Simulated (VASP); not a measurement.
# Cd4Se3S (P-43m) in VASP: single point with PBE

Aim: the single point of Cd4Se3S with PBE.

Everything below comes from runs of VASP 6.6.1. Logs are shortened: lines on timing, memory, paths and dates and some standing lists are left out, and cuts for length are marked.

### Step 1. The cell of the first run

It takes space group P-43m (No. 215, cubic). Conventional cell: a = 6.128 Å, b = 6.128 Å, c = 6.128 Å, α = 90.00°, β = 90.00°, γ = 90.00°. Within 3.4 Å of Cd (site symmetry 3m) lie 1 S at 2.59 Å and 3 Se at 2.68 Å. Se (site symmetry -42m) has 4 Cd at 2.68 Å within 3.5 Å. Within 3.4 Å of S (site symmetry -43m) lie 4 Cd at 2.59 Å.

### Step 2. Single point, PBE

Contents of INCAR:

```
PREC = Accurate ; ENCUT = 520
EDIFF = 1E-6 ; ISMEAR = 0
SIGMA = 0.02 ; LREAL = F
LASPH = T ; NELM = 60
ALGO = Normal ; ISIF = 2
LWAVE = F ; LCHARG = T
GGA = PE ; LELF = T
LVHAR = T ; NBANDS = 46
```

Contents of KPOINTS:

```
Automatic mesh
0
Gamma
  6 6 6
```

Contents of POSCAR:

```
Cd4Se3S
1.0
    6.1279354242      0.0000000000      0.0000000000
    0.0000000000      6.1279354242      0.0000000000
    0.0000000000      0.0000000000      6.1279354242
Cd Se S
4 3 1
Direct
    0.7560955804      0.7560955804      0.2439044196
    0.7560955804      0.2439044196      0.7560955804
    0.2439044196      0.7560955804      0.7560955804
    0.2439044196      0.2439044196      0.2439044196
    0.0000000000      0.5000000000      0.5000000000
    0.5000000000      0.0000000000      0.5000000000
    0.5000000000      0.5000000000      0.0000000000
    0.0000000000      0.0000000000      0.0000000000
```

Potentials or basis: VASP PAW PBE potentials, release 64 (Cd, Se, S).

Started as:

```sh
cat potpaw_PBE.64/Cd/POTCAR potpaw_PBE.64/Se/POTCAR potpaw_PBE.64/S/POTCAR > POTCAR
mpirun -np 1 vasp_std > vasp.out
```

OUTCAR:

```text
PREC = Accurate
   ENCUT = 520
   EDIFF = 1E-6
   ISMEAR = 0
   LREAL = F
   LASPH = T
   NELM = 60
   ISIF = 2
   GGA = PE

 ion  position               nearest neighbor table
   1  0.756  0.756  0.244-   8 2.59   6 2.68   7 2.68   5 2.68
   2  0.756  0.244  0.756-   8 2.59   6 2.68   7 2.68   5 2.68
   3  0.244  0.756  0.756-   8 2.59   6 2.68   7 2.68   5 2.68
   4  0.244  0.244  0.244-   8 2.59   6 2.68   7 2.68   5 2.68
   5  0.000  0.500  0.500-   1 2.68   2 2.68   3 2.68   4 2.68
   6  0.500  0.000  0.500-   1 2.68   2 2.68   3 2.68   4 2.68
   7  0.500  0.500  0.000-   1 2.68   2 2.68   3 2.68   4 2.68
   8  0.000  0.000  0.000-   1 2.59   2 2.59   3 2.59   4 2.59

  LATTYP: Found a simple cubic cell.
 ALAT       =     6.1279354242

  Lattice vectors:

 A1 = (   6.1279354242,   0.0000000000,   0.0000000000)
 A2 = (   0.0000000000,   6.1279354242,   0.0000000000)
 A3 = (   0.0000000000,   0.0000000000,   6.1279354242)

Analysis of symmetry for initial positions (statically):
=====================================================================
 Subroutine PRICEL returns:
 Original cell was already a primitive cell.

 Routine SETGRP: Setting up the symmetry group for a
 simple cubic supercell.

 Subroutine GETGRP returns: Found 24 space group operations
 (whereof 24 operations were pure point group operations)
 out of a pool of 48 trial point group operations.

The static configuration has the point symmetry T_d .

Analysis of symmetry for dynamics (positions and initial velocities):
=====================================================================
 Subroutine PRICEL returns:
 Original cell was already a primitive cell.

 Routine SETGRP: Setting up the symmetry group for a
 simple cubic supercell.

 Subroutine GETGRP returns: Found 24 space group operations
 (whereof 24 operations were pure point group operations)
 out of a pool of 48 trial point group operations.

The dynamic configuration has the point symmetry T_d .

 Subroutine INISYM returns: Found 24 space group operations
 (whereof 24 operations are pure point group operations),
 and found     1 'primitive' translations

----------------------------------------------------------------------------------------

                                     Primitive cell

  volume of cell :     230.1137

  direct lattice vectors                    reciprocal lattice vectors
     6.127935424  0.000000000  0.000000000     0.163187098  0.000000000  0.000000000
     0.000000000  6.127935424  0.000000000     0.000000000  0.163187098  0.000000000
     0.000000000  0.000000000  6.127935424     0.000000000  0.000000000  0.163187098

  length of vectors
     6.127935424  6.127935424  6.127935424     0.163187098  0.163187098  0.163187098

  position of ions in fractional coordinates (direct lattice)
     0.756095580  0.756095580  0.243904420
     0.756095580  0.243904420  0.756095580
     0.243904420  0.756095580  0.756095580
     0.243904420  0.243904420  0.243904420
     0.000000000  0.500000000  0.500000000
     0.500000000  0.000000000  0.500000000
     0.500000000  0.500000000  0.000000000
     0.000000000  0.000000000  0.000000000

  ion indices of the primitive-cell ions
   primitive index   ion index
                 1           1
                 2           2
                 3           3
                 4           4
                 5           5
                 6           6
                 7           7
                 8           8

----------------------------------------------------------------------------------------

 KPOINTS: Automatic mesh

Automatic generation of k-mesh.
 Grid dimensions read from file:
 generate k-points for:    6    6    6

 Generating k-lattice:

  Cartesian coordinates                     Fractional coordinates (reciprocal lattice)
     0.027197850  0.000000000  0.000000000     0.166666667  0.000000000  0.000000000
     0.000000000  0.027197850  0.000000000     0.000000000  0.166666667  0.000000000
     0.000000000  0.000000000  0.027197850     0.000000000  0.000000000  0.166666667

  Length of vectors
     0.027197850  0.027197850  0.027197850

  Shift w.r.t. Gamma in fractional coordinates (k-lattice)
     0.000000000  0.000000000  0.000000000

 Subroutine IBZKPT returns following result:
 ===========================================

 Found     20 irreducible k-points:

 Following reciprocal coordinates:
            Coordinates               Weight
  0.000000  0.000000  0.000000      1.000000
  0.166667  0.000000  0.000000      6.000000
  0.333333  0.000000  0.000000      6.000000
  0.500000  0.000000  0.000000      3.000000
  0.166667  0.166667  0.000000     12.000000
  0.333333  0.166667  0.000000     24.000000
[... 12 lines left out ...]
  0.500000  0.500000  0.333333      6.000000
  0.500000  0.500000  0.500000      1.000000
   k-points           NKPTS =     20   k-points in BZ     NKDIM =     20   number of bands    NBANDS=     46
   number of dos      NEDOS =    301   number of ions     NIONS =      8
   total plane-waves  NPLWV = 110592
   dimension x,y,z NGX =    48 NGY =   48 NGZ =   48
   dimension x,y,z NGXF=    96 NGYF=   96 NGZF=   96
   ions per type =               4   3   1
   NGX,Y,Z   is equivalent  to a cutoff of  13.02, 13.02, 13.02 a.u.
   NGXF,Y,Z  is equivalent  to a cutoff of  26.04, 26.04, 26.04 a.u.
 SYSTEM =  unknown system
   PREC   = accura    normal or accurate (medium, high low for compatibility)
   ISTART =      0    job   : 0-new  1-cont  2-samecut
   ICHARG =      2    charge: 1-file 2-atom 10-const
   ISPIN  =      1    spin polarized calculation?
   LNONCOLLINEAR =      F non collinear calculations
   LSORBIT =      F    spin-orbit coupling
   LASPH  =      T    aspherical Exc in radial PAW
   ENCUT  =  520.0 eV  38.22 Ry    6.18 a.u.  11.39 11.39 11.39*2*pi/ulx,y,z
   NELM   =     60;   NELMIN=  2; NELMDL= -5     # of ELM steps
   EDIFF  = 0.1E-05   stopping-criterion for ELM
   LREAL  =      F    real-space projection
   EDIFFG = 0.1E-04   stopping-criterion for IOM
   NSW    =      0    number of steps for IOM
   IBRION =     -1    ionic relax: 0-MD 1-quasi-New 2-CG
   NFREE  =      0    steps in history (QN), initial steepest desc. (CG)
   ISIF   =      2    stress and relaxation
   ISYM   =      2    0-nonsym 1-usesym 2-fastsym
   POTIM  = 0.5000    time-step for ionic-motion
   TEBEG  =    0.0;   TEEND  =   0.0 temperature during run
   PSTRESS=    0.0 pullay stress
   NELECT =      72.0000    total number of electrons
   NUPDOWN=      -1.0000    fix difference up-down
   EMIN   =  10.00;   EMAX   =-10.00  energy-range for DOS
   EFERMI =   0.00;   METHOD = LEGACY
   ISMEAR =     0;   SIGMA  =   0.02  broadening in eV -4-tet -1-fermi 0-gaus
   EFERMI_NEDOS =   21; number of points for ismear=-14 and -15
   IALGO  =     38    algorithm
   IMIX   =      4    mixing-type and parameters
     AMIX     =   0.40;   BMIX     =  1.00
     AMIX_MAG =   1.60;   BMIX_MAG =  1.00
  volume/ion in A,a.u.               =      28.76       194.11
  Fermi-wavevector in a.u.,A,eV,Ry     =   1.111403  2.100247 16.806136  1.235216
  Thomas-Fermi vector in A             =   2.247965
   LORBIT       =      0    0 simple, 1 ext, 2 COOP (PROOUT), +10 PAW based schemes
   GGA     = PE    functional components
   LHFCALC =     F    Hartree Fock is set to
   AEXX    =    0.0000 exact exchange contribution
   IVDW    =     0    specifies the selected vdW correction
   LEPSILON=     F    determine dielectric tensor
   LRPA    =     F    only Hartree local field effects (RPA)
 non-spin polarized calculation
 Gauss-broadening in eV      SIGMA  =   0.02
  energy-cutoff  :      520.00
  volume of cell :      230.11
 maximum number of plane-waves:      6220
 NGX is ok and might be reduce to    48

 number of electron      72.0000026 magnetization

 Free energy of the ion-electron system (eV)
  ---------------------------------------------------
  ext. energy  EPLUGINS =         0.00000000
  ---------------------------------------------------
  free energy    TOTEN  =       -22.61225703 eV

  energy without entropy =      -22.61225703  energy(sigma->0) =      -22.61225703

 E-fermi :   0.7272     XC(G=0):  -8.7105

 val. band max:        0.6269826465   @ k =   0.0000   0.0000   0.0000
 cond. band min:       1.2272363326   @ k =   0.0000   0.0000   0.0000
 fundamental gap:      0.6002536860
 Fermi energy:         0.7271593892

 k-point     1 :       0.0000    0.0000    0.0000
  band No.  band energies     occupation
      1     -11.6342      2.00000
      2     -11.1972      2.00000
      3     -11.1972      2.00000
      4     -11.1611      2.00000
      5      -7.1072      2.00000
      6      -7.1072      2.00000
[... 38 lines left out ...]
     45       6.7014      0.00000
     46       6.7014      0.00000

 k-point     2 :       0.1667    0.0000    0.0000
  band No.  band energies     occupation
      1     -11.6043      2.00000
      2     -11.2210      2.00000
      3     -11.1974      2.00000
      4     -11.1669      2.00000
      5      -7.0932      2.00000
      6      -7.0932      2.00000
[... 38 lines left out ...]
     45       6.9085      0.00000
     46       6.9085      0.00000

 k-point     3 :       0.3333    0.0000    0.0000
  band No.  band energies     occupation
      1     -11.5227      2.00000
      2     -11.2984      2.00000
      3     -11.1979      2.00000
      4     -11.1707      2.00000
      5      -7.0539      2.00000
      6      -7.0539      2.00000
[... 822 lines left out ...]
     45       7.1643      0.00000
     46       7.3536      0.00000

 k-point    20 :       0.5000    0.5000    0.5000
  band No.  band energies     occupation
      1     -11.3057      2.00000
      2     -11.3057      2.00000
      3     -11.3057      2.00000
      4     -11.2524      2.00000
      5      -7.0292      2.00000
      6      -7.0292      2.00000
[... 38 lines left out ...]
     45       7.2294      0.00000
     46       7.2302      0.00000

------------------------ aborting loop because EDIFF is reached ----------------------------------------

  FORCE on cell =-STRESS in cart. coord.  units (eV):
  Direction    XX          YY          ZZ          XY          YZ          ZX
  --------------------------------------------------------------------------------------
  -------------------------------------------------------------------------------------
  Total        0.3753928      0.3753928      0.3753928      0.0000000     -0.0000000     -0.0000000
  in kB        2.6136896      2.6136896      2.6136896      0.0000000     -0.0000000     -0.0000000
  external PRESSURE =       2.6136896 kB  Pullay stress =       0.0000000 kB

 VOLUME and BASIS-vectors are now :
 -----------------------------------------------------------------------------
  energy-cutoff  :      520.00
  volume of cell :      230.11
      direct lattice vectors                 reciprocal lattice vectors
     6.127935424  0.000000000  0.000000000     0.163187098  0.000000000  0.000000000
     0.000000000  6.127935424  0.000000000     0.000000000  0.163187098  0.000000000
     0.000000000  0.000000000  6.127935424     0.000000000  0.000000000  0.163187098

 POSITION                                       TOTAL-FORCE (eV/Angst)
 -----------------------------------------------------------------------------------
      4.63330      4.63330      1.49463        -0.001285     -0.001285      0.001285
      4.63330      1.49463      4.63330        -0.001285      0.001285     -0.001285
      1.49463      4.63330      4.63330         0.001285     -0.001285     -0.001285
      1.49463      1.49463      1.49463         0.001285      0.001285      0.001285
      0.00000      3.06397      3.06397         0.000000      0.000000     -0.000000
      3.06397      0.00000      3.06397         0.000000      0.000000      0.000000
      3.06397      3.06397      0.00000         0.000000     -0.000000      0.000000
      0.00000      0.00000      0.00000         0.000000     -0.000000     -0.000000
 -----------------------------------------------------------------------------------
    total drift:                               -0.000000     -0.000000     -0.000000

  FREE ENERGIE OF THE ION-ELECTRON SYSTEM (eV)
  ---------------------------------------------------
  free  energy   TOTEN  =       -22.6122570307 eV

  energy  without entropy=      -22.6122570307  energy(sigma->0) =      -22.61225703
```

Wall time 3.2 min (1 thread of AMD EPYC 7R43 (Zen 3), shared host); peak memory 0.39 GiB.

Results:

```
Free energy            : -22.6123 eV
Pressure               : 0.3 GPa
Band gap on the k mesh : 0.60 eV
```

Forces on the atoms (eV/Å):
```
Cd  -0.001 -0.001  0.001
Cd  -0.001  0.001 -0.001
Cd   0.001 -0.001 -0.001
Cd   0.001  0.001  0.001
Se   0.000  0.000  0.000
Se   0.000  0.000  0.000
Se   0.000  0.000  0.000
S    0.000  0.000  0.000
```

Caveat: semilocal functionals underestimate gaps, and a narrow one can read as zero.
